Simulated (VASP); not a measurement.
Set up this calculation in VASP 6.6.1, as the native input.

| Quantity | Value |
| --- | --- |
| Task | single point |
| Functional | PBE |
| Potentials or basis | VASP PAW PBE potentials, release 64 (Na_pv, I, Cl) |
| Cutoff | 520 eV |
| k mesh | 3 × 4 × 3 |
| Occupations | fermi-dirac, width 0.0184 eV |
| Spin | no spin polarisation |
| Dipole correction | no |
| Further INCAR settings | ALGO = Normal; EDIFF = 1e-06; NBANDS = 38; ISYM = 0 |

The structure of Na2ICl lies in POSCAR:

```
Na2ICl
1.0
    7.2241800000      0.0000000000      0.0000000000
    0.0000000000      4.4303370000      0.0000000000
    0.0000400000      0.0000000000      7.4696030000
Na I Cl
4 2 2
Direct
    0.5330200000      0.0000000000      0.7436300000
    0.9982400000      0.5000000000      0.7563400000
    0.5330200000      0.0000000000      0.2563800000
    0.9982400000      0.5000000000      0.2436600000
    0.1738600000      0.0000000000      0.5000000000
    0.3570000000      0.5000000000      0.0000000000
    0.6809100000      0.5000000000      0.5000000000
    0.8507200000      0.0000000000      0.0000000000
```

The input as run:

INCAR

```
PREC     = Accurate       # precision mode
ENCUT    = 520            # plane-wave cutoff, eV
EDIFF    = 1E-6           # SCF threshold, eV
ISMEAR   = -1             # smearing method
SIGMA    = 0.0184         # smearing width, eV
LREAL    = False          # projectors in reciprocal space
LASPH    = True           # aspherical terms in the spheres
NELM     = 100            # most SCF steps
ALGO     = Normal         # electronic algorithm
ISIF     = 2              # what is computed and relaxed
LWAVE    = False          # write WAVECAR
LCHARG   = False          # write CHGCAR
GGA      = PE             # functional
NBANDS   = 38             # bands
ISYM     = 0
```

KPOINTS

```
Automatic mesh
0
Gamma
  3 4 3
```

Potentials or basis: VASP PAW PBE potentials, release 64 (Na_pv, I, Cl).

Command:

```console
$ cat potpaw_PBE.64/Na_pv/POTCAR potpaw_PBE.64/I/POTCAR potpaw_PBE.64/Cl/POTCAR > POTCAR
$ mpirun -np 1 vasp_std > vasp.out
```

It gave:

```
Pressure               : -0.5 GPa
Largest force          : 0.192 eV/Å
Band gap on the k mesh : 3.47 eV
```

Caveat: spin-orbit coupling is left out, which moves the levels of the heavy elements.

Run time: 3.4 min on 1 thread of Intel(R) Xeon(R) Platinum 8488C (Sapphire Rapids), with other jobs on the host, peak memory 0.38 GiB.
